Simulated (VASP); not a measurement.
Here is a VASP 6.6.1 calculation.

File INCAR:

```
SYSTEM = AlN
PREC     = Accurate       ! precision mode
ENCUT    = 600            ! plane-wave cutoff, eV
EDIFF    = 1E-8           ! SCF threshold, eV
ISMEAR   = 0              ! smearing method
SIGMA    = 0.01           ! smearing width, eV
LREAL    = .False.        ! projectors in reciprocal space
LASPH    = .True.         ! aspherical terms in the spheres
NELM     = 60             ! most SCF steps
ALGO     = Normal         ! electronic algorithm
ISIF     = 3              ! what is computed and relaxed
LWAVE    = .False.        ! write WAVECAR
LCHARG   = .False.        ! write CHGCAR
METAGGA  = R2SCAN         ! meta-GGA
LMIXTAU  = .True.       
NBANDS   = 11             ! bands
IBRION   = 6              ! ionic algorithm
NFREE    = 2            
POTIM    = 0.015          ! step
NSW      = 1              ! ionic steps
```

KPOINTS

```
Automatic mesh
0
Gamma
  8 8 8
  0 0 0
```

Contents of POSCAR:

```
AlN
1.0
    0.0000000000      2.1393695213      2.1393695213
    2.1393695213      0.0000000000      2.1393695213
    2.1393695213      2.1393695213      0.0000000000
Al N
1 1
Direct
    0.0000000000      0.0000000000      0.0000000000
    0.2500000000      0.2500000000      0.2500000000
```

Potentials or basis: VASP PAW PBE potentials, release 64 (Al, N).

Launch:

```sh
$ cat potpaw_PBE.64/Al/POTCAR potpaw_PBE.64/N/POTCAR > POTCAR
$ mpirun -np 1 vasp_std > vasp.out
```

Predict the elastic constants C11, C12, C44.

360, 222, 211 GPa.

What does it give for the Voigt bulk modulus?

268 GPa.

What does it give for the highest phonon frequency at Γ, LO-TO splitting left out?

729 cm⁻¹.

Elastic tensor in Voigt notation (GPa, in the Cartesian axes of the cell as first typed):
```
360 222 222   0   0   0
222 360 222   0   0   0
222 222 360   0   0   0
  0   0   0 211   0   0
  0   0   0   0 211   0
  0   0   0   0   0 211
```

Pressure term: the cell is under a pressure of 14.7 GPa, the mean of the first three numbers on the first "in kB" line of OUTCAR. VASP's IBRION = 6 tables leave the pressure out of the nine constants of the upper-left block (C11, C12, …, C33). This is a convention, and it matters only for a stressed cell: the moduli and the test of stability need the slopes of stress against strain, which include it. So 14.7 GPa was added to those nine, and the others, such as C44, are unchanged. That makes C11 360 GPa in place of 345, and the Voigt bulk modulus 268 GPa in place of 253.

Caveat: the cell is under stress, which shifts elastic constants; the PAW data sets were made with another functional, which shifts forces and pressure a little.

A run of the r2SCAN elastic-constant calculation behind this (2 atoms in its input) needed 7.7 min (wall time) on one MPI rank of Intel Xeon 6975P-C (Granite Rapids). The host was shared with other jobs.
